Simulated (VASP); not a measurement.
# SrMg (P-6m2) in VASP: single point with LDA

Aim: the single point of SrMg with LDA.

All numbers are computed with VASP 6.6.1; they aren't measurements. Logs are shortened: lines on timing, memory, paths and dates and some standing lists are left out, and cuts for length are marked.

## 1. The cell of the first run

It takes space group P-6m2 (No. 187, hexagonal). The conventional cell has a = 4.052 Å, b = 4.052 Å, c = 5.589 Å, α = 90.00°, β = 90.00°, γ = 120.00°. Within 4.8 Å of Sr (site symmetry -6m2) lie 6 Mg at 3.64 Å and 6 Sr at 4.05 Å. Mg (site symmetry -6m2) has 6 Sr at 3.64 Å and 6 Mg at 4.05 Å within 4.8 Å.

## 2. Single point, LDA

INCAR

```
PREC = Accurate ; ENCUT = 600
EDIFF = 1E-6 ; ISMEAR = 0
SIGMA = 0.1 ; LREAL = F
LASPH = T ; NELM = 120
ALGO = Normal ; ISIF = 2
LWAVE = F ; LCHARG = F
GGA = CA ; NBANDS = 13
GGA_COMPAT = F
```

KPOINTS

```
Automatic mesh
0
Gamma
  6 6 4
```

POSCAR

```
SrMg
1.0
    4.0516743361      0.0000000000      0.0000000000
   -2.0258371681      3.5088529030      0.0000000000
    0.0000000000      0.0000000000      5.5893800000
Sr Mg
1 1
Direct
    0.0000000000      0.0000000000      0.0000000000
    0.6666666700      0.3333333300      0.5000000000
```

Potentials or basis: VASP PAW LDA potentials, release 64 (Sr_sv, Mg).

Started as:

```sh
cat potpaw_LDA.64/Sr_sv/POTCAR potpaw_LDA.64/Mg/POTCAR > POTCAR
mpirun -np 1 vasp_std > vasp.out
```

OUTCAR:

```text
PREC = Accurate
   ENCUT = 600
   EDIFF = 1E-6
   ISMEAR = 0
   LREAL = F
   LASPH = T
   NELM = 120
   ISIF = 2
   GGA = CA

 ion  position               nearest neighbor table
   1  0.000  0.000  0.000-   2 3.64   2 3.64   2 3.64   2 3.64   2 3.64   2 3.64
   2  0.667  0.333  0.500-   1 3.64   1 3.64   1 3.64   1 3.64   1 3.64   1 3.64

  LATTYP: Found a hexagonal cell.
 ALAT       =     4.0516743361
 C/A-ratio  =     1.3795235096

  Lattice vectors:

 A1 = (   4.0516743361,   0.0000000000,   0.0000000000)
 A2 = (  -2.0258371681,   3.5088529030,   0.0000000000)
 A3 = (   0.0000000000,   0.0000000000,   5.5893800000)

Analysis of symmetry for initial positions (statically):
=====================================================================
 Subroutine PRICEL returns:
 Original cell was already a primitive cell.

 Routine SETGRP: Setting up the symmetry group for a
 hexagonal supercell.

 Subroutine GETGRP returns: Found 12 space group operations
 (whereof 12 operations were pure point group operations)
 out of a pool of 24 trial point group operations.

The static configuration has the point symmetry D_3h.

Analysis of symmetry for dynamics (positions and initial velocities):
=====================================================================
 Subroutine PRICEL returns:
 Original cell was already a primitive cell.

 Routine SETGRP: Setting up the symmetry group for a
 hexagonal supercell.

 Subroutine GETGRP returns: Found 12 space group operations
 (whereof 12 operations were pure point group operations)
 out of a pool of 24 trial point group operations.

The dynamic configuration has the point symmetry D_3h.

 Subroutine INISYM returns: Found 12 space group operations
 (whereof 12 operations are pure point group operations),
 and found     1 'primitive' translations

----------------------------------------------------------------------------------------

                                     Primitive cell

  volume of cell :      79.4627

  direct lattice vectors                    reciprocal lattice vectors
     4.051674336  0.000000000  0.000000000     0.246811544  0.142496712  0.000000000
    -2.025837168  3.508852903  0.000000000     0.000000000  0.284993423  0.000000000
     0.000000000  0.000000000  5.589380000     0.000000000  0.000000000  0.178910720

  length of vectors
     4.051674336  4.051674336  5.589380000     0.284993423  0.284993423  0.178910720

  position of ions in fractional coordinates (direct lattice)
     0.000000000  0.000000000  0.000000000
     0.666666670  0.333333330  0.500000000

  ion indices of the primitive-cell ions
   primitive index   ion index
                 1           1
                 2           2

----------------------------------------------------------------------------------------

 KPOINTS: Automatic mesh

Automatic generation of k-mesh.
 Grid dimensions read from file:
 generate k-points for:    6    6    4

 Generating k-lattice:

  Cartesian coordinates                     Fractional coordinates (reciprocal lattice)
     0.041135257  0.023749452  0.000000000     0.166666667  0.000000000  0.000000000
     0.000000000  0.047498904  0.000000000     0.000000000  0.166666667  0.000000000
     0.000000000  0.000000000  0.044727680     0.000000000  0.000000000  0.250000000

  Length of vectors
     0.047498904  0.047498904  0.044727680

  Shift w.r.t. Gamma in fractional coordinates (k-lattice)
     0.000000000  0.000000000  0.000000000

 Subroutine IBZKPT returns following result:
 ===========================================

 Found     21 irreducible k-points:

 Following reciprocal coordinates:
            Coordinates               Weight
  0.000000  0.000000  0.000000      1.000000
  0.166667  0.000000  0.000000      6.000000
  0.333333  0.000000  0.000000      6.000000
  0.500000  0.000000  0.000000      3.000000
  0.166667  0.166667  0.000000      6.000000
  0.333333  0.166667  0.000000     12.000000
[... 13 lines left out ...]
  0.333333  0.166667  0.500000     12.000000
  0.333333  0.333333  0.500000      2.000000
   k-points           NKPTS =     21   k-points in BZ     NKDIM =     21   number of bands    NBANDS=     13
   number of dos      NEDOS =    301   number of ions     NIONS =      2
   total plane-waves  NPLWV =  49152
   dimension x,y,z NGX =    32 NGY =   32 NGZ =   48
   dimension x,y,z NGXF=    64 NGYF=   64 NGZF=   96
   ions per type =               1   1
   NGX,Y,Z   is equivalent  to a cutoff of  13.13, 13.13, 14.28 a.u.
   NGXF,Y,Z  is equivalent  to a cutoff of  26.26, 26.26, 28.55 a.u.
 SYSTEM =  unknown system
   PREC   = accura    normal or accurate (medium, high low for compatibility)
   ISTART =      0    job   : 0-new  1-cont  2-samecut
   ICHARG =      2    charge: 1-file 2-atom 10-const
   ISPIN  =      1    spin polarized calculation?
   LNONCOLLINEAR =      F non collinear calculations
   LSORBIT =      F    spin-orbit coupling
   LASPH  =      T    aspherical Exc in radial PAW
   ENCUT  =  600.0 eV  44.10 Ry    6.64 a.u.   8.09  8.09 11.16*2*pi/ulx,y,z
   NELM   =    120;   NELMIN=  2; NELMDL= -5     # of ELM steps
   EDIFF  = 0.1E-05   stopping-criterion for ELM
   LREAL  =      F    real-space projection
   EDIFFG = 0.1E-04   stopping-criterion for IOM
   NSW    =      0    number of steps for IOM
   IBRION =     -1    ionic relax: 0-MD 1-quasi-New 2-CG
   NFREE  =      0    steps in history (QN), initial steepest desc. (CG)
   ISIF   =      2    stress and relaxation
   ISYM   =      2    0-nonsym 1-usesym 2-fastsym
   POTIM  = 0.5000    time-step for ionic-motion
   TEBEG  =    0.0;   TEEND  =   0.0 temperature during run
   PSTRESS=    0.0 pullay stress
   NELECT =      12.0000    total number of electrons
   NUPDOWN=      -1.0000    fix difference up-down
   EMIN   =  10.00;   EMAX   =-10.00  energy-range for DOS
   EFERMI =   0.00;   METHOD = LEGACY
   ISMEAR =     0;   SIGMA  =   0.10  broadening in eV -4-tet -1-fermi 0-gaus
   EFERMI_NEDOS =   21; number of points for ismear=-14 and -15
   IALGO  =     38    algorithm
   IMIX   =      4    mixing-type and parameters
     AMIX     =   0.40;   BMIX     =  1.00
     AMIX_MAG =   1.60;   BMIX_MAG =  1.00
  volume/ion in A,a.u.               =      39.73       268.12
  Fermi-wavevector in a.u.,A,eV,Ry     =   0.871795  1.647453 10.340777  0.760026
  Thomas-Fermi vector in A             =   1.990953
   LORBIT       =      0    0 simple, 1 ext, 2 COOP (PROOUT), +10 PAW based schemes
   GGA     = CA    functional components
   LHFCALC =     F    Hartree Fock is set to
   AEXX    =    0.0000 exact exchange contribution
   IVDW    =     0    specifies the selected vdW correction
   LEPSILON=     F    determine dielectric tensor
   LRPA    =     F    only Hartree local field effects (RPA)
 non-spin polarized calculation
 Gauss-broadening in eV      SIGMA  =   0.10
  energy-cutoff  :      600.00
  volume of cell :       79.46
 maximum number of plane-waves:      2674
   NGX = 17   NGY = 17   NGZ = 23

 number of electron      12.0000000 magnetization

 Free energy of the ion-electron system (eV)
  ---------------------------------------------------
  ext. energy  EPLUGINS =         0.00000000
  ---------------------------------------------------
  free energy    TOTEN  =        -3.48308569 eV

  energy without entropy =       -3.47754930  energy(sigma->0) =       -3.48031749

 E-fermi :   1.5439     XC(G=0):  -7.8632

 val. band max:        1.4105895170   @ k =   0.1667   0.0000   0.0000
 cond. band min:       1.6017589414   @ k =   0.3333   0.1667   0.5000
 fundamental gap:      0.1911694244
 Fermi energy:         1.5439373010

 k-point     1 :       0.0000    0.0000    0.0000
  band No.  band energies     occupation
      1     -34.5665      2.00000
      2     -16.6886      2.00000
      3     -16.5478      2.00000
      4     -16.5478      2.00000
      5      -3.2009      2.00000
      6       0.9937      2.00000
      7       1.9577      0.00000
      8       4.0059      0.00000
      9       4.0059      0.00000
     10       5.7295      0.00000
     11       5.7295      0.00000
     12       7.1806      0.00000
     13       8.4219      0.00000

 k-point     2 :       0.1667    0.0000    0.0000
  band No.  band energies     occupation
      1     -34.5615      2.00000
      2     -16.6784      2.00000
      3     -16.6163      2.00000
      4     -16.5635      2.00000
      5      -2.8191      2.00000
      6       1.4106      1.94068
      7       1.9048      0.00000
      8       3.1900      0.00000
      9       4.3911      0.00000
     10       5.4897      0.00000
     11       5.7258      0.00000
     12       5.9914      0.00000
     13       7.6117      0.00000

 k-point     3 :       0.3333    0.0000    0.0000
  band No.  band energies     occupation
      1     -34.5515      2.00000
      2     -16.7496      2.00000
      3     -16.6578      2.00000
      4     -16.5948      2.00000
      5      -1.7594      2.00000
      6       1.6703      0.07401
      7       1.8286      0.00006
      8       2.2287      0.00000
      9       4.7020      0.00000
     10       5.0892      0.00000
     11       5.2792      0.00000
     12       5.4841      0.00000
     13       6.9529      0.00000

 k-point     4 :       0.5000    0.0000    0.0000
  band No.  band energies     occupation
      1     -34.5465      2.00000
      2     -16.8144      2.00000
      3     -16.6474      2.00000
      4     -16.6103      2.00000
      5      -0.5141      2.00000
      6       0.2727      2.00000
      7       1.8055      0.00022
      8       2.2309      0.00000
      9       4.9165      0.00000
     10       5.2594      0.00000
     11       5.3869      0.00000
     12       5.6719      0.00000
     13       7.0769      0.00000

 k-point     5 :       0.1667    0.1667    0.0000
  band No.  band energies     occupation
      1     -34.5540      2.00000
      2     -16.7040      2.00000
      3     -16.6629      2.00000
      4     -16.6002      2.00000
      5      -2.0951      2.00000
      6       1.8761      0.00000
      7       2.0399      0.00000
      8       2.3539      0.00000
      9       4.1161      0.00000
     10       4.7489      0.00000
     11       5.7415      0.00000
     12       6.0220      0.00000
     13       6.0557      0.00000
[... 209 lines left out ...]
 k-point    19 :       0.1667    0.1667    0.5000
  band No.  band energies     occupation
      1     -34.5539      2.00000
      2     -16.7031      2.00000
      3     -16.6703      2.00000
      4     -16.5999      2.00000
      5      -1.3492      2.00000
      6      -0.1583      2.00000
      7       2.7585      0.00000
      8       3.2602      0.00000
      9       3.5466      0.00000
     10       4.1221      0.00000
     11       5.3777      0.00000
     12       7.1289      0.00000
     13       7.3790      0.00000

 k-point    20 :       0.3333    0.1667    0.5000
  band No.  band energies     occupation
      1     -34.5464      2.00000
      2     -16.7796      2.00000
      3     -16.6537      2.00000
      4     -16.6452      2.00000
      5      -0.4311      2.00000
      6       1.0183      2.00000
      7       1.6018      0.41352
      8       2.2684      0.00000
      9       3.0473      0.00000
     10       4.2444      0.00000
     11       6.3775      0.00000
     12       6.4907      0.00000
     13       7.1992      0.00000

 k-point    21 :       0.3333    0.3333    0.5000
  band No.  band energies     occupation
      1     -34.5439      2.00000
      2     -16.7349      2.00000
      3     -16.7315      2.00000
      4     -16.6482      2.00000
      5       0.2660      2.00000
      6       1.1922      2.00000
      7       1.6173      0.29965
      8       2.1489      0.00000
      9       2.4244      0.00000
     10       3.8096      0.00000
     11       6.2765      0.00000
     12       6.6869      0.00000
     13       6.7460      0.00000

------------------------ aborting loop because EDIFF is reached ----------------------------------------

  FORCE on cell =-STRESS in cart. coord.  units (eV):
  Direction    XX          YY          ZZ          XY          YZ          ZX
  --------------------------------------------------------------------------------------
  -------------------------------------------------------------------------------------
  Total       -0.7252942     -0.7252942     -1.0923904      0.0000000      0.0000000      0.0000000
  in kB      -14.6238419    -14.6238419    -22.0254669      0.0000000      0.0000000      0.0000000
  external PRESSURE =     -17.0910502 kB  Pullay stress =       0.0000000 kB

 VOLUME and BASIS-vectors are now :
 -----------------------------------------------------------------------------
  energy-cutoff  :      600.00
  volume of cell :       79.46
      direct lattice vectors                 reciprocal lattice vectors
     4.051674336  0.000000000  0.000000000     0.246811544  0.142496712  0.000000000
    -2.025837168  3.508852903  0.000000000     0.000000000  0.284993423  0.000000000
     0.000000000  0.000000000  5.589380000     0.000000000  0.000000000  0.178910720

 POSITION                                       TOTAL-FORCE (eV/Angst)
 -----------------------------------------------------------------------------------
      0.00000      0.00000      0.00000         0.000000      0.000000      0.000000
      2.02584      1.16962      2.79469        -0.000000      0.000000      0.000000
 -----------------------------------------------------------------------------------
    total drift:                                0.000000     -0.000000      0.000000

  FREE ENERGIE OF THE ION-ELECTRON SYSTEM (eV)
  ---------------------------------------------------
  free  energy   TOTEN  =        -3.4830856879 eV

  energy  without entropy=       -3.4775492963  energy(sigma->0) =       -3.48031749
```

Wall time 14 s (1 thread of Intel Xeon 8481C, shared host); peak memory 0.19 GiB.

What came out:

```yaml
Free_energy: -3.4831 eV
Pressure: -1.7 GPa
Band_gap_on_the_k_mesh: zero (bands 6 and 7 overlap by 0.79 eV)
```

The gap in the log of VASP goes by the Fermi energy; the results here count the filled bands.